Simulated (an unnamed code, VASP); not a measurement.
**One calculation of TiB2, two programs**

```
Ti B
1.0
     6.06350    0.00000    0.00000
    -4.54763    7.87672    0.00000
     0.00000    0.00000    6.44836
Ti B
12 24
Cartesian
  0.0000 0.0000 0.0000
  0.0000 0.0000 3.2242
  -1.5159 2.6256 0.0000
  -1.5159 2.6256 3.2242
  -3.0318 5.2511 0.0000
  -3.0318 5.2511 3.2242
  3.0318 0.0000 0.0000
  3.0318 0.0000 3.2242
  1.5159 2.6256 0.0000
  1.5159 2.6256 3.2242
  0.0000 5.2511 0.0000
  0.0000 5.2511 3.2242
  0.0000 1.7504 1.6121
  1.5159 0.8752 1.6121
  0.0000 1.7504 4.8363
  1.5159 0.8752 4.8363
  -1.5159 4.3760 1.6121
  0.0000 3.5008 1.6121
  -1.5159 4.3760 4.8363
  0.0000 3.5008 4.8363
  -3.0318 7.0015 1.6121
  -1.5159 6.1263 1.6121
  -3.0318 7.0015 4.8363
  -1.5159 6.1263 4.8363
  3.0318 1.7504 1.6121
  4.5476 0.8752 1.6121
  3.0318 1.7504 4.8363
  4.5476 0.8752 4.8363
  1.5159 4.3760 1.6121
  3.0318 3.5008 1.6121
  1.5159 4.3760 4.8363
  3.0318 3.5008 4.8363
  0.0000 7.0015 1.6121
  1.5159 6.1263 1.6121
  0.0000 7.0015 4.8363
  1.5159 6.1263 4.8363
```

Alike in both runs: task single point; functional PBE; k mesh 5 × 3 × 4; occupations methfessel-paxton of order 1, width 0.1 eV; no spin polarisation.

```csv
,VASP,unnamed code
version,VASP 6.6.1,unnamed code
potentials or method,"VASP PAW PBE potentials, release 64 (Ti_sv, B)",plane-wave PAW DFT
plane-wave cutoff (eV),520,420
valence electrons in the cell,216,216
```

```csv
,VASP,unnamed code,unnamed code less VASP
pressure (GPa),0.2,0.1,-0.15
rms of the force components (eV/Å),0.010,0.009,-0.0002
```

Cost of the runs:

- unnamed code: 6.8 s of wall time on 8 threads of an Intel Xeon Platinum 8488C (Sapphire Rapids), started by `dft run input.yaml --threads 8 --pin off --max-ram 18841MiB --backend cpu --events-out ev --progress --plain --runs-dir out`.

Each run was timed once on a host shared with other jobs, which can slow it. A run may also have computed things that aren't shown. The unnamed code was a development build.
